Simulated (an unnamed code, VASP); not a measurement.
# Two plane-wave programs on Te2HPt

```xyz
4
Lattice="3.9735 0.0000 0.0000 -1.9867 3.4411 0.0000 0.0000 0.0000 19.9167" Properties=species:S:1:pos:R:3 pbc="T T T"
Te    1.9867    1.1470    4.0000
Te    0.0000    2.2941    6.8167
Pt    0.0000    0.0000    5.4084
H     0.0000    2.2941    9.3167
```

Alike in both runs: task single point; functional PBE; dispersion D3(BJ); k mesh 9 × 9 × 1; occupations gaussian, width 0.05 eV; collinear spin.

```csv
,VASP,unnamed code
version,VASP 6.6.1,unnamed code
potentials or method,"VASP PAW PBE potentials, release 64 (Te, Pt, H)","scalar-relativistic, plane waves, PAW"
plane-wave cutoff (eV),400,420
valence electrons in the cell,23,51
```

|  | VASP | unnamed code | unnamed code less VASP |
| --- | --- | --- | --- |
| gap on the k mesh at the Fermi level (eV) | 0.09 | 0.10 | +0.012 |
| least direct gap on the mesh (eV) | 0.47 | 0.48 | +0.011 |
| rms of the force components (eV/Å) | 0.196 | 0.196 | -0.0002 |
| net moment per atom (μB) | 0.25 | 0.25 | +0.001 |
| size of the moment on the site where the two differ most (μB) | 0.29 | 0.58 | +0.290 |

Site moments also hang on the region over which each program counts them. VASP's potentials hold 23 valence electrons a cell and the unnamed code's 51, so a difference there can come from the potentials and not from the codes. The unnamed code's warnings: stability check not made.

Neither program's run includes spin-orbit coupling.

Run times:

|  | VASP | unnamed code |
| --- | --- | --- |
| wall time | not given | 31 s |
| run on | 1 core | 1 thread |
| processor | Intel Xeon 8259CL | Intel Xeon Platinum 8259CL (Skylake/Cascade Lake) |
| launch command | `mpirun -np 1 vasp_std > vasp.out` | `dft run input.yaml --threads 1 --pin off --max-ram 3072MiB --backend cpu --events-out ev --progress --plain --runs-dir out` |

Each time is that of a single run on a shared host, so it is rough. A run may also have computed things that aren't shown. The unnamed code was a development build.
